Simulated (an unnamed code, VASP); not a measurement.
One calculation of GaH, two programs

```xyz
2
Lattice="2.7873 0.0000 0.0000 -1.3936 2.4138 0.0000 0.0000 0.0000 3.5411" Properties=species:S:1:pos:R:3 pbc="T T T"
Ga    0.0000    0.0000    1.7706
H     0.0000    0.0000    0.0000
```

Alike in both runs: functional PBE; k mesh 18 × 18 × 12; occupations gaussian, width 0.1 eV; no spin polarisation.

The unnamed code relaxed the structure, and its values are those at the end. VASP's run is a single point on that final structure, the one shown.

|  | VASP | unnamed code |
| --- | --- | --- |
| version | VASP 6.6.1 | unnamed code |
| potentials or method | VASP PAW PBE potentials, release 64 (Ga_d, H) | scalar-relativistic, plane waves, PAW |
| plane-wave cutoff (eV) | 520 | 420 |
| valence electrons in the cell | 14 | 14 |

|  | VASP | unnamed code | unnamed code less VASP |
| --- | --- | --- | --- |
| gap on the k mesh at the Fermi level (eV) | none | none | - |
| pressure (GPa) | 0.0 | 0.0 | -0.01 |

A gap of «none» marks a metal or a gap that the smearing closes.

Cost of the runs:

- unnamed code: 18 s of wall time on 1 thread of an Arm Neoverse V1, started by `dft run input.yaml --threads 1 --pin off --max-ram 2560MiB --backend cpu --events-out ev --progress --plain --runs-dir out`.

Each run was timed once on a shared host, so it is rough. The unnamed code's time covers its whole relaxation, of 4 steps. The unnamed code was a development build. These times show the scale of the cost.
